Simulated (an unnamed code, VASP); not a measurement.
**One calculation of Zr2HS4, two programs**

INCAR

```
SYSTEM = Zr2HS4
ALGO = Normal
DIPOL = 0.5 0.5 0.278
EDIFF = 1E-6
ENCUT = 400
GGA = PE
GGA_COMPAT = .FALSE.
IDIPOL = 3
ISIF = 2
ISMEAR = 0
IVDW = 12
LASPH = .TRUE.
LCHARG = .FALSE.
LDIPOL = .TRUE.
LREAL = .FALSE.
LWAVE = .FALSE.
NBANDS = 62
NELM = 120
NELMDL = -8
PREC = Accurate
SIGMA = 0.05
```

KPOINTS

```
k-points
0
G
  6 6 1
  0 0 0
```

Contents of POSCAR:

```
Zr2HS4
1.0
    7.2976778227      0.0000000000      0.0000000000
   -3.6488389114      6.3199743831      0.0000000000
    0.0000000000      0.0000000000     20.9171506047
S Zr H
8 4 2
Direct
    0.3333333333      0.1666666667      0.1912306354
    0.3333333333      0.6666666667      0.1912306354
    0.8333333333      0.1666666667      0.1912306354
    0.8333333333      0.6666666667      0.1912306354
    0.1666666667      0.3333333333      0.3306927762
    0.1666666667      0.8333333333      0.3306927762
    0.6666666667      0.3333333333      0.3306927762
    0.6666666667      0.8333333333      0.3306927762
    0.0000000000      0.0000000000      0.2609617058
    0.0000000000      0.5000000000      0.2609617058
    0.5000000000      0.0000000000      0.2609617058
    0.5000000000      0.5000000000      0.2609617058
    0.2741954354      0.7258045646      0.3828031244
    0.3924712313      0.6075287687      0.3828031244
```

Input for the unnamed code:

```yaml
crystal:
  lattice:
    - [7.2976778227, 0.0, 0.0]
    - [-3.6488389114, 6.3199743831, 0.0]
    - [0.0, 0.0, 20.9171506047]
  atoms:
    - { symbol: S, position: [0.3333333333, 0.1666666667, 0.1912306354] }
    - { symbol: S, position: [0.3333333333, 0.6666666667, 0.1912306354] }
    - { symbol: S, position: [0.8333333333, 0.1666666667, 0.1912306354] }
    - { symbol: S, position: [0.8333333333, 0.6666666667, 0.1912306354] }
    - { symbol: Zr, position: [0.0, 0.0, 0.2609617058] }
    - { symbol: Zr, position: [0.0, 0.5, 0.2609617058] }
    - { symbol: Zr, position: [0.5, 0.0, 0.2609617058] }
    - { symbol: Zr, position: [0.5, 0.5, 0.2609617058] }
    - { symbol: S, position: [0.1666666667, 0.3333333333, 0.3306927762] }
    - { symbol: S, position: [0.1666666667, 0.8333333333, 0.3306927762] }
    - { symbol: S, position: [0.6666666667, 0.3333333333, 0.3306927762] }
    - { symbol: S, position: [0.6666666667, 0.8333333333, 0.3306927762] }
    - { symbol: H, position: [0.2741954354, 0.7258045646, 0.3828031244] }
    - { symbol: H, position: [0.3924712313, 0.6075287687, 0.3828031244] }
basis:
  ecutwfc: 420
kpoints:
  mp_grid: { grid: [6, 6, 1] }
hamiltonian:
  xc: pbe
  pseudopotentials: { kind: paw, paw: { folder: soft_1 } }
  dispersion: d3bj
scf:
  occupations: { method: gaussian, width: 0.05 }
output:
  forces: true
  eigenvalues: true
efield:
  axis: 3
  dipole_correction: true
  ramp_width: 0.04
```

Alike in both runs: task single point; functional PBE; dispersion D3(BJ); k mesh 6 × 6 × 1; occupations gaussian, width 0.05 eV; no spin polarisation.

|  | VASP | unnamed code |
| --- | --- | --- |
| version | VASP 6.6.1 | unnamed code |
| potentials or method | VASP PAW PBE potentials, release 64 (S, Zr_sv, H) | scalar-relativistic, plane waves, PAW |
| plane-wave cutoff (eV) | 400 | 420 |
| valence electrons in the cell | 98 | 98 |

VASP gave:

```
gap on the k mesh at the Fermi level (eV) : 0.31
least direct gap on the mesh (eV)         : 0.33
rms of the force components (eV/Å)        : 0.524
```

Q: What did the unnamed code give for the same quantities?

A: gap on the k mesh at the Fermi level (eV): 0.31; least direct gap on the mesh (eV): 0.33; rms of the force components (eV/Å): 0.525.

How long it took:

|  | unnamed code | VASP |
| --- | --- | --- |
| wall time | 53 s | not given |
| run on | 2 threads | 1 core |
| processor | Arm Neoverse V1 | Intel Xeon Platinum 8375C (Ice Lake) |
| launch command | `dft run input.yaml --threads 2 --pin off --max-ram 6144MiB --backend cpu --events-out ev --progress --plain --runs-dir out` | `mpirun -np 1 vasp_std > vasp.out` |

Each time is that of a single run on a host shared with other jobs, which can slow it. A run may also have computed things that aren't shown. The unnamed code was a development build. These times show the scale of the cost.
